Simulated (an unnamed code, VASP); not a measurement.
One calculation of GeCl2, two programs

The input INCAR:

```
SYSTEM = GeCl2
  PREC = Accurate
  ENCUT = 520
  EDIFF = 1E-7
  ISMEAR = 0
  SIGMA = 0.1
  LREAL = .FALSE.
  LASPH = .TRUE.
  NELM = 60
  ALGO = Normal
  ISIF = 2
  LWAVE = .FALSE.
  LCHARG = .TRUE.
  GGA = PE
  LELF = .TRUE.
  LVHAR = .TRUE.
  NBANDS = 21
```

Contents of KPOINTS:

```
regular mesh
0
G
  6 6 6
  0 0 0
```

File POSCAR:

```
GeCl2
1.0
    0.0000000000      3.1603200200      3.1603200200
    3.1603200200      0.0000000000      3.1603200200
    3.1603200200      3.1603200200      0.0000000000
Ge Cl
1 2
Direct
    0.0000000000      0.0000000000      0.0000000000
    0.2500000000      0.2500000000      0.2500000000
    0.7500000000      0.7500000000      0.7500000000
```

Input for the unnamed code:

```yaml
crystal:
  lattice:
    - [0.0, 3.16032002, 3.16032002]
    - [3.16032002, 0.0, 3.16032002]
    - [3.16032002, 3.16032002, 0.0]
  atoms:
    - { symbol: Ge, position: [0.0, 0.0, 0.0] }
    - { symbol: Cl, position: [0.25, 0.25, 0.25] }
    - { symbol: Cl, position: [0.75, 0.75, 0.75] }
basis:
  ecutwfc: 420
kpoints:
  mp_grid: { grid: [6, 6, 6] }
hamiltonian:
  xc: pbe
scf:
  occupations: { method: gaussian, width: 0.1 }
  lower_state_search: "off"
output:
  forces: true
  stress: true
  eigenvalues: true
```

Change from the starting cell: species swapped into the PrO2 type (Fm-3m, No. 225).

Alike in both runs: task single point; functional PBE; k mesh 6 × 6 × 6; occupations gaussian, width 0.1 eV; no spin polarisation.

|  | VASP | unnamed code |
| --- | --- | --- |
| version | VASP 6.6.1 | unnamed code |
| potentials or method | VASP PAW PBE potentials, release 64 (Ge_d, Cl) | scalar-relativistic, plane waves, PAW |
| plane-wave cutoff (eV) | 520 | 420 |
| valence electrons in the cell | 28 | 28 |

|  | VASP | unnamed code | unnamed code less VASP |
| --- | --- | --- | --- |
| gap on the k mesh at the Fermi level (eV) | 2.31 | 2.31 | -0.007 |
| least direct gap on the mesh (eV) | 3.51 | 3.51 | -0.003 |
| pressure (GPa) | 8.1 | 8.2 | +0.06 |

The functional is the same, so the differences come from potentials, cutoffs and numerics.

Run times:

- unnamed code: 0.57 s of wall time on 1 thread of an AMD EPYC 9R45 (Zen 5), started by `dft run input.yaml --threads 1 --pin off --max-ram 2048MiB --backend cpu --events-out ev --progress --plain --runs-dir out`.

Each time is that of a single run on a shared host, so it is rough. A time includes anything else that the run computed. The unnamed code was a development build.
